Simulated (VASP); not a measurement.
# CoSi (CsCl type) (Pm-3m) in VASP: relaxation of cell and atoms with PBE

Aim: the relaxation of cell and atoms of CoSi (CsCl type) with PBE.

All numbers are computed with VASP 6.6.1; they aren't measurements. Logs are shortened: lines on timing, memory, paths and dates and some standing lists are left out, and cuts for length are marked.

## (1) The cell of the first run

The structure is cubic, space group Pm-3m (No. 221). Conventional cell: a = 2.867 Å, b = 2.867 Å, c = 2.867 Å, α = 90.00°, β = 90.00°, γ = 90.00°. Co (site symmetry m-3m) has 8 Si at 2.48 Å and 6 Co at 2.87 Å within 3.3 Å. Si (site symmetry m-3m) has 8 Co at 2.48 Å and 6 Si at 2.87 Å within 3.3 Å.

## (2) Relaxation of cell and atoms, PBE, target pressure -0.00054 GPa, at which the enthalpy is minimised

The input, INCAR:

```
PREC = Accurate
ENCUT = 600
EDIFF = 1E-6
ISMEAR = -1
SIGMA = 0.05
LREAL = F
LASPH = T
NELM = 80
ALGO = Normal
ISIF = 3
LWAVE = F
LCHARG = F
GGA = PE
IBRION = 2
NSW = 60
EDIFFG = -0.005
PSTRESS = -0.0054
```

The input, KPOINTS:

```
Automatic mesh
0
Gamma
  14 14 14
```

The input, POSCAR:

```
CoSi
1.0
    2.8670837643      0.0000000000      0.0000000000
    0.0000000000      2.8670837643      0.0000000000
    0.0000000000      0.0000000000      2.8670837643
Co Si
1 1
Direct
    0.0000000000      0.0000000000      0.0000000000
    0.5000000000      0.5000000000      0.5000000000
```

Potentials or basis: VASP PAW PBE potentials, release 64 (Co, Si).

Run with:

```sh
$ cat potpaw_PBE.64/Co/POTCAR potpaw_PBE.64/Si/POTCAR > POTCAR
$ mpirun -np 1 vasp_std > vasp.out
```

OUTCAR:

```text
PREC = Accurate
   ENCUT = 600
   EDIFF = 1E-6
   ISMEAR = -1
   LREAL = F
   LASPH = T
   NELM = 80
   ISIF = 3
   GGA = PE
   IBRION = 2
   NSW = 60
   EDIFFG = -0.005
   PSTRESS = -0.0054

 ion  position               nearest neighbor table
   1  0.000  0.000  0.000-   2 2.48   2 2.48   2 2.48   2 2.48   2 2.48   2 2.48   2 2.48   2 2.48

   2  0.500  0.500  0.500-   1 2.48   1 2.48   1 2.48   1 2.48   1 2.48   1 2.48   1 2.48   1 2.48

  LATTYP: Found a simple cubic cell.
 ALAT       =     2.8670837643

  Lattice vectors:

 A1 = (   2.8670837643,   0.0000000000,   0.0000000000)
 A2 = (   0.0000000000,   2.8670837643,   0.0000000000)
 A3 = (   0.0000000000,   0.0000000000,   2.8670837643)

Analysis of symmetry for initial positions (statically):
=====================================================================
 Subroutine PRICEL returns:
 Original cell was already a primitive cell.

 Routine SETGRP: Setting up the symmetry group for a
 simple cubic supercell.

 Subroutine GETGRP returns: Found 48 space group operations
 (whereof 48 operations were pure point group operations)
 out of a pool of 48 trial point group operations.

The static configuration has the point symmetry O_h .

Analysis of symmetry for dynamics (positions and initial velocities):
=====================================================================
 Subroutine PRICEL returns:
 Original cell was already a primitive cell.

 Routine SETGRP: Setting up the symmetry group for a
 simple cubic supercell.

 Subroutine GETGRP returns: Found 48 space group operations
 (whereof 48 operations were pure point group operations)
 out of a pool of 48 trial point group operations.

The dynamic configuration has the point symmetry O_h .

 Subroutine INISYM returns: Found 48 space group operations
 (whereof 48 operations are pure point group operations),
 and found     1 'primitive' translations

----------------------------------------------------------------------------------------

                                     Primitive cell

  volume of cell :      23.5679

  direct lattice vectors                    reciprocal lattice vectors
     2.867083764  0.000000000  0.000000000     0.348786461  0.000000000  0.000000000
     0.000000000  2.867083764  0.000000000     0.000000000  0.348786461  0.000000000
     0.000000000  0.000000000  2.867083764     0.000000000  0.000000000  0.348786461

  length of vectors
     2.867083764  2.867083764  2.867083764     0.348786461  0.348786461  0.348786461

  position of ions in fractional coordinates (direct lattice)
     0.000000000  0.000000000  0.000000000
     0.500000000  0.500000000  0.500000000

  ion indices of the primitive-cell ions
   primitive index   ion index
                 1           1
                 2           2

----------------------------------------------------------------------------------------

 KPOINTS: Automatic mesh

Automatic generation of k-mesh.
 Grid dimensions read from file:
 generate k-points for:   14   14   14

 Generating k-lattice:

  Cartesian coordinates                     Fractional coordinates (reciprocal lattice)
     0.024913319  0.000000000  0.000000000     0.071428571  0.000000000  0.000000000
     0.000000000  0.024913319  0.000000000     0.000000000  0.071428571  0.000000000
     0.000000000  0.000000000  0.024913319     0.000000000  0.000000000  0.071428571

  Length of vectors
     0.024913319  0.024913319  0.024913319

  Shift w.r.t. Gamma in fractional coordinates (k-lattice)
     0.000000000  0.000000000  0.000000000

 Subroutine IBZKPT returns following result:
 ===========================================

 Found    120 irreducible k-points:

 Following reciprocal coordinates:
            Coordinates               Weight
  0.000000  0.000000  0.000000      1.000000
  0.071429  0.000000  0.000000      6.000000
  0.142857  0.000000  0.000000      6.000000
  0.214286  0.000000  0.000000      6.000000
  0.285714  0.000000  0.000000      6.000000
  0.357143  0.000000  0.000000      6.000000
[... 16 lines left out ...]
  0.285714  0.214286  0.000000     24.000000
  0.357143  0.214286  0.000000     24.000000
 [... further k-points ...]
   k-points           NKPTS =    120   k-points in BZ     NKDIM =    120   number of bands    NBANDS=     10
   number of dos      NEDOS =    301   number of ions     NIONS =      2
   total plane-waves  NPLWV =  13824
   dimension x,y,z NGX =    24 NGY =   24 NGZ =   24
   dimension x,y,z NGXF=    48 NGYF=   48 NGZF=   48
   ions per type =               1   1
   NGX,Y,Z   is equivalent  to a cutoff of  13.92, 13.92, 13.92 a.u.
   NGXF,Y,Z  is equivalent  to a cutoff of  27.83, 27.83, 27.83 a.u.
 SYSTEM =  unknown system
   PREC   = accura    normal or accurate (medium, high low for compatibility)
   ISTART =      0    job   : 0-new  1-cont  2-samecut
   ICHARG =      2    charge: 1-file 2-atom 10-const
   ISPIN  =      1    spin polarized calculation?
   LNONCOLLINEAR =      F non collinear calculations
   LSORBIT =      F    spin-orbit coupling
   LASPH  =      T    aspherical Exc in radial PAW
   ENCUT  =  600.0 eV  44.10 Ry    6.64 a.u.   5.73  5.73  5.73*2*pi/ulx,y,z
   NELM   =     80;   NELMIN=  2; NELMDL= -5     # of ELM steps
   EDIFF  = 0.1E-05   stopping-criterion for ELM
   LREAL  =      F    real-space projection
   EDIFFG = -.5E-02   stopping-criterion for IOM
   NSW    =     60    number of steps for IOM
   IBRION =      2    ionic relax: 0-MD 1-quasi-New 2-CG
   NFREE  =      1    steps in history (QN), initial steepest desc. (CG)
   ISIF   =      3    stress and relaxation
   ISYM   =      2    0-nonsym 1-usesym 2-fastsym
   POTIM  = 0.5000    time-step for ionic-motion
   TEBEG  =    0.0;   TEEND  =   0.0 temperature during run
   PSTRESS=   -0.0 pullay stress
   NELECT =      13.0000    total number of electrons
   NUPDOWN=      -1.0000    fix difference up-down
   EMIN   =  10.00;   EMAX   =-10.00  energy-range for DOS
   EFERMI =   0.00;   METHOD = LEGACY
   ISMEAR =    -1;   SIGMA  =   0.05  broadening in eV -4-tet -1-fermi 0-gaus
   EFERMI_NEDOS =   21; number of points for ismear=-14 and -15
   IALGO  =     38    algorithm
   IMIX   =      4    mixing-type and parameters
     AMIX     =   0.40;   BMIX     =  1.00
     AMIX_MAG =   1.60;   BMIX_MAG =  1.00
  volume/ion in A,a.u.               =      11.78        79.52
  Fermi-wavevector in a.u.,A,eV,Ry     =   1.342607  2.537159 24.525774  1.802593
  Thomas-Fermi vector in A             =   2.470747
   LORBIT       =      0    0 simple, 1 ext, 2 COOP (PROOUT), +10 PAW based schemes
   GGA     = PE    functional components
   LHFCALC =     F    Hartree Fock is set to
   AEXX    =    0.0000 exact exchange contribution
   IVDW    =     0    specifies the selected vdW correction
   LEPSILON=     F    determine dielectric tensor
   LRPA    =     F    only Hartree local field effects (RPA)
 conjugate gradient relaxation of ions
 non-spin polarized calculation
  energy-cutoff  :      600.00
  volume of cell :       23.57
 maximum number of plane-waves:       840
 NGX is ok and might be reduce to    24
   NGX = 11   NGY = 11   NGZ = 11

--------------------------------------- Ionic step        1  -------------------------------------------

 number of electron      12.9999999 magnetization

 Free energy of the ion-electron system (eV)
  ---------------------------------------------------
  ext. energy  EPLUGINS =         0.00000000
  ---------------------------------------------------
  free energy    TOTEN  =       -13.15402654 eV

  energy without entropy =      -13.13243623  energy(sigma->0) =      -13.14323139

------------------------ aborting loop because EDIFF is reached ----------------------------------------

  FORCE on cell =-STRESS in cart. coord.  units (eV):
  Direction    XX          YY          ZZ          XY          YZ          ZX
  --------------------------------------------------------------------------------------
  -------------------------------------------------------------------------------------
  Total       -2.3821409     -2.3821409     -2.3821409     -0.0000000     -0.0000000      0.0000000
  in kB     -161.9410226   -161.9410226   -161.9410226     -0.0000000     -0.0000000      0.0000000
  external PRESSURE =    -161.9356226 kB  Pullay stress =      -0.0054000 kB
[... 93 lines left out ...]
  FREE ENERGIE OF THE ION-ELECTRON SYSTEM (eV)
  ---------------------------------------------------
  free  energy   TOTEN  =       -13.2718472703 eV

  energy  without entropy=      -13.2537984871  energy(sigma->0) =      -13.26282288

  enthalpy is  TOTEN    =       -13.2719196394 eV   P V=       -0.0000723691

[... ionic steps 4 to 7 ...]

--------------------------------------- Ionic step        8  -------------------------------------------

 number of electron      13.0000003 magnetization

------------------------ aborting loop because EDIFF is reached ----------------------------------------

  FORCE on cell =-STRESS in cart. coord.  units (eV):
  Direction    XX          YY          ZZ          XY          YZ          ZX
  --------------------------------------------------------------------------------------
  -------------------------------------------------------------------------------------
  Total       -0.0400796     -0.0400796     -0.0400796     -0.0000000     -0.0000000     -0.0000000
  in kB       -2.9858586     -2.9858586     -2.9858586     -0.0000000     -0.0000000     -0.0000000
  external PRESSURE =      -2.9804586 kB  Pullay stress =      -0.0054000 kB
[... 61 lines left out ...]
  enthalpy is  TOTEN    =       -13.2718738858 eV   P V=       -0.0000724840

--------------------------------------- Ionic step       10  -------------------------------------------

 number of electron      13.0000003 magnetization

 Free energy of the ion-electron system (eV)
  ---------------------------------------------------
  ext. energy  EPLUGINS =         0.00000000
  ---------------------------------------------------
  free energy    TOTEN  =       -13.27180314 eV

  energy without entropy =      -13.25374748  energy(sigma->0) =      -13.26277531

 E-fermi :  12.7328     XC(G=0): -12.9432

 val. band max:       12.7322910915   @ k =   0.4286   0.2143   0.2143
 cond. band min:      12.7724019854   @ k =   0.3571   0.1429   0.1429
 fundamental gap:      0.0401108938
 Fermi energy:        12.7327948062

 k-point     1 :       0.0000    0.0000    0.0000
  band No.  band energies     occupation
      1      -1.4113      2.00000
      2       9.0616      2.00000
      3       9.0616      2.00000
      4      11.5329      2.00000
      5      11.5329      2.00000
      6      11.5329      2.00000
      7      15.8324      0.00000
      8      15.8324      0.00000
      9      15.8324      0.00000
     10      20.4160      0.00000
[... 287 lines left out ...]
 k-point    24 :       0.3571    0.2143    0.0000
  band No.  band energies     occupation
      1       1.6987      2.00000
      2       6.5920      2.00000
      3       9.1025      2.00000
      4      10.2020      2.00000
      5      10.5784      2.00000
      6      11.2267      2.00000
      7      12.6652      1.58885
      8      15.4198      0.00000
      9      19.7410      0.00000
     10      19.8058      0.00000

 [... further k-points ...]
[... 5 lines left out ...]
  --------------------------------------------------------------------------------------
  -------------------------------------------------------------------------------------
  Total       -0.0014265     -0.0014265     -0.0014265      0.0000000     -0.0000000     -0.0000000
  in kB       -0.1062773     -0.1062773     -0.1062773      0.0000000     -0.0000000     -0.0000000
  external PRESSURE =      -0.1008773 kB  Pullay stress =      -0.0054000 kB
[... 17 lines left out ...]
  FREE ENERGIE OF THE ION-ELECTRON SYSTEM (eV)
  ---------------------------------------------------
  free  energy   TOTEN  =       -13.2718031389 eV

  energy  without entropy=      -13.2537474759  energy(sigma->0) =      -13.26277531

  enthalpy is  TOTEN    =       -13.2718756209 eV   P V=       -0.0000724820

 reached required accuracy - stopping structural energy minimisation
```

It took 3.6 min on 1 thread of AMD EPYC 7R13, shared host; peak memory 0.15 GiB.

Results:

| Quantity | Value |
| --- | --- |
| Free energy | -13.2718 eV |
| Relaxed volume | 10.75 Å³/atom |
| Relaxed cell | a = 2.781 Å, b = 2.781 Å, c = 2.781 Å, α = 90.00°, β = 90.00°, γ = 90.00° |
| Space group after relaxing (to 0.1 Å) | Pm-3m (No. 221) |
| Energy change on relaxing (the run minimises the enthalpy) | -58.9 meV/atom |
| Ionic steps | 10 |
| Pressure after relaxing | 0.0 GPa |
| Band gap on the k mesh | zero (an odd number of electrons rules out a gap without spin polarisation) |

The path:
```
step  energy change (eV)  largest force (eV/Å)  pressure (GPa)  volume (Å³)
   1              0.0000                0.0000          -16.19        23.57
   2             -0.0106                0.0000           21.64        19.73
   3             -0.1178                0.0000            0.09        21.47
   4             -0.1178                0.0000           -0.38        21.51
   5             -0.1178                0.0000           -0.43        21.51
   6             -0.1178                0.0000           -0.39        21.51
   7             -0.1178                0.0000           -0.30        21.51
   8             -0.1178                0.0000           -0.30        21.51
   9             -0.1178                0.0000           -0.22        21.51
  10             -0.1178                0.0000           -0.01        21.51
```

Final structure:
```
Co Si
1.0
     2.78088    0.00000    0.00000
     0.00000    2.78088    0.00000
     0.00000    0.00000    2.78088
Co Si
1 1
Direct
  0.00000 0.00000 0.00000
  0.50000 0.50000 0.50000
```

Caveat: the cell is relaxed towards a set pressure, so the run minimises the enthalpy, not the energy; the run has no spin polarisation. Spin polarisation is off, so any magnetic state and its effect on volume and gap are missing.
